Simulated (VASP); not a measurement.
Write the native input for VASP 6.6.1 that does the following.

```
Task                   : single point
Functional             : LDA
Potentials or basis    : VASP PAW LDA potentials, release 64 (W_sv)
Cutoff                 : 520 eV
k mesh                 : 16 × 16 × 1
Occupations            : fermi-dirac, width 0.05 eV
Spin                   : no spin polarisation
Dipole correction      : yes
Further INCAR settings : ALGO = Normal; EDIFF = 1e-07; NBANDS = 43
```

The structure of W lies in POSCAR:

```
W
1.0
    2.7147070646      0.0000000000      0.0000000000
   -0.9049023548      2.5594503657      0.0000000000
    0.0000000000      0.0000000000     24.8662000000
W
5
Direct
    0.0000000000      0.0000000000      0.3217219330
    0.5000000000      0.5000000000      0.4108609663
    0.0000000000      0.0000000000      0.5000000000
    0.5000000000      0.5000000000      0.5891390337
    0.0000000000      0.0000000000      0.6782780670
```

One way to write it, as run:

INCAR

```
  PREC = Accurate
  ENCUT = 520
  EDIFF = 1E-7
  ISMEAR = -1
  SIGMA = 0.05
  LREAL = F
  LASPH = T
  NELM = 80
  ALGO = Normal
  ISIF = 2
  LWAVE = F
  LCHARG = F
  LDIPOL = T
  IDIPOL = 3
  DIPOL = 0.5 0.5 0.500
  NBANDS = 43
  KPAR = 2
```

KPOINTS

```
Automatic mesh
0
Gamma
  16 16 1
```

Potentials or basis: VASP PAW LDA potentials, release 64 (W_sv).

Launch:

```console
$ cat potpaw_LDA.64/W_sv/POTCAR > POTCAR
$ mpirun -np 2 vasp_std > vasp.out
```

Results of the run:

```yaml
Largest_force: 0.651 eV/Å
Band_gap_on_the_k_mesh: zero (bands 35 and 36 overlap by 2.21 eV)
```

Caveat: spin-orbit coupling is left out, which moves the levels of the heavy elements.

It took 4.4 min on 2 MPI ranks on AMD EPYC 9R45 96-Core Processor (Zen 5), on a shared host, peak memory 0.45 GiB a rank.
